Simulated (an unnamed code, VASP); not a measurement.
# Mo in VASP and in the unnamed code

Contents of INCAR:

```
SYSTEM = Mo
PREC = Accurate ; ENCUT = 520
EDIFF = 1E-6 ; ISMEAR = -1
SIGMA = 0.1 ; LREAL = .False.
LASPH = .True. ; NELM = 60
ALGO = Normal ; ISIF = 2
LWAVE = .False. ; LCHARG = .False.
GGA = CA ; NBANDS = 13
```

The input KPOINTS:

```
Automatic mesh
0
Gamma
  15 15 15
  0 0 0
```

POSCAR

```
Mo
1.0
    0.0000000000      2.0437220252      2.0437220252
    2.0437220252      0.0000000000      2.0437220252
    2.0437220252      2.0437220252      0.0000000000
Mo
1
Direct
    0.0000000000      0.0000000000      0.0000000000
```

Input for the unnamed code:

```yaml
crystal:
  lattice:
    - [0.0, 2.0437220252, 2.0437220252]
    - [2.0437220252, 0.0, 2.0437220252]
    - [2.0437220252, 2.0437220252, 0.0]
  atoms:
    - { symbol: Mo, position: [0.0, 0.0, 0.0] }
hamiltonian:
  xc: lda
  pseudopotentials:
    kind: paw
    paw:
      Mo: "pseudopotentials/Mo.paw"
basis:
  ecutwfc: 420
  fft_grid_basis: typed
kpoints:
  mp_grid: { grid: [15, 15, 15], shift: [0, 0, 0] }
magnetization:
  spin_polarized: false
scf:
  occupations: { method: fermi_dirac, width: 0.1 }
  lower_state_search: "off"
output:
  stress: true
  write_density: true
  write_potential: true
  elf: true
  volumetric_format: npy
```

Alike in both runs: task single point; functional LDA; k mesh 15 × 15 × 15; occupations fermi-dirac, width 0.1 eV; no spin polarisation.

|  | VASP | unnamed code |
| --- | --- | --- |
| version | VASP 6.6.1 | unnamed code |
| potentials or method | VASP PAW LDA potentials, release 64 (Mo_sv), cutoff 520 eV | plane waves (420 eV) with PAW, scalar-relativistic |
| valence electrons in the cell | 14 | 14 |

The unnamed code gave:

```
pressure (GPa) : -23.8
```

Q: Estimate VASP's values.

A: Pressure (GPa): -23.0.

LDA's correlation is that of Perdew and Zunger in VASP and of Perdew and Wang (1992) in the unnamed code.

Time and hardware:

|  | VASP | unnamed code |
| --- | --- | --- |
| wall time | not given | 1.1 s |
| run on | 1 core | 2 threads |
| processor | AMD EPYC 7R13 | Arm Neoverse V1 |
| launch command | `mpirun -np 1 vasp_std > vasp.out` | not recorded |

Each time is that of a single run on a host shared with other jobs, which can slow it. A time includes anything else that the run computed. The unnamed code was a development build.
